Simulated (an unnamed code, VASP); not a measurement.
## GeHSe2: VASP beside the unnamed code

The input INCAR:

```
SYSTEM = GeHSe2
PREC = Accurate
ENCUT = 410
EDIFF = 1E-6
ISMEAR = 0
SIGMA = 0.1
LREAL = .FALSE.
LASPH = .TRUE.
NELM = 200
ALGO = Normal
ISIF = 2
LWAVE = .FALSE.
LCHARG = .FALSE.
ISPIN = 2
MAGMOM = 0 0 0 1
LORBIT = 11
LDIPOL = .TRUE.
IDIPOL = 3
DIPOL = 0.5 0.5 0.320
GGA = PE
IVDW = 12
NBANDS = 26
GGA_COMPAT = .FALSE.
NELMDL = -8
```

Contents of KPOINTS:

```
regular mesh
0
G
  9 9 1
  0 0 0
```

Contents of POSCAR:

```
GeHSe2
1.0
    3.4909736799      0.0000000000      0.0000000000
   -1.7454868399      3.0232718907      0.0000000000
    0.0000000000      0.0000000000     20.3695043831
Ge Se H
1 2 1
Direct
    0.0000000000      0.0000000000      0.2790815174
    0.3333333333      0.6666666667      0.3617910502
    0.3333333333      0.6666666667      0.1963719845
    1.2222222222     -0.2222222222      0.4437763538
```

Input for the unnamed code:

```yaml
crystal:
  lattice:
    - [3.4909736799, 0.0, 0.0]
    - [-1.7454868399, 3.0232718907, 0.0]
    - [0.0, 0.0, 20.3695043831]
  atoms:
    - { symbol: Ge, position: [0.0, 0.0, 0.2790815174] }
    - { symbol: Se, position: [0.3333333333, 0.6666666667, 0.3617910502] }
    - { symbol: Se, position: [0.3333333333, 0.6666666667, 0.1963719845] }
    - { symbol: H, position: [1.2222222222, -0.2222222222, 0.4437763538], spin: 1.0 }
basis:
  ecutwfc: 420
kpoints:
  mp_grid: { grid: [9, 9, 1] }
hamiltonian:
  xc: pbe
  pseudopotentials: { kind: paw, paw: { folder: soft_1 } }
  dispersion: d3bj
scf:
  occupations: { method: gaussian, width: 0.1 }
output:
  forces: true
  eigenvalues: true
  populations: true
magnetization:
  spin_polarized: true
efield:
  axis: 3
  dipole_correction: true
  ramp_width: 0.04
```

Alike in both runs: task single point; functional PBE; dispersion D3(BJ); k mesh 9 × 9 × 1; occupations gaussian, width 0.1 eV; collinear spin.

```csv
,VASP,unnamed code
version,VASP 6.6.1,unnamed code
potentials or method,"VASP PAW PBE potentials, release 64 (Ge_d, Se, H)","scalar-relativistic, plane waves, PAW"
plane-wave cutoff (eV),410,420
valence electrons in the cell,27,47
```

VASP gave:

```
gap on the k mesh at the Fermi level (eV) : none
rms of the force components (eV/Å)        : 1.198
net moment per atom (μB)                  : 0.00
```

Problem. Estimate the unnamed code's values.

Solution. gap on the k mesh at the Fermi level (eV): none; rms of the force components (eV/Å): 1.200; net moment per atom (μB): 0.00.

Atom by atom the forces differ by 0.005 eV/Å (rms over components). A gap of «none» marks a metal or a gap that the smearing closes. VASP's potentials hold 27 valence electrons a cell and the unnamed code's 47, so a difference there can come from the potentials and not from the codes. The unnamed code's warnings: seeded moment not kept.

Run times:

- unnamed code: 50 s of wall time on 1 thread of an Arm Neoverse V2, started by `dft run input.yaml --threads 1 --pin off --max-ram 3072MiB --backend cpu --events-out ev --progress --plain --runs-dir out`.

Each run was timed once on a host shared with other jobs, which can slow it. A run may also have computed things that aren't shown. The unnamed code was a development build.
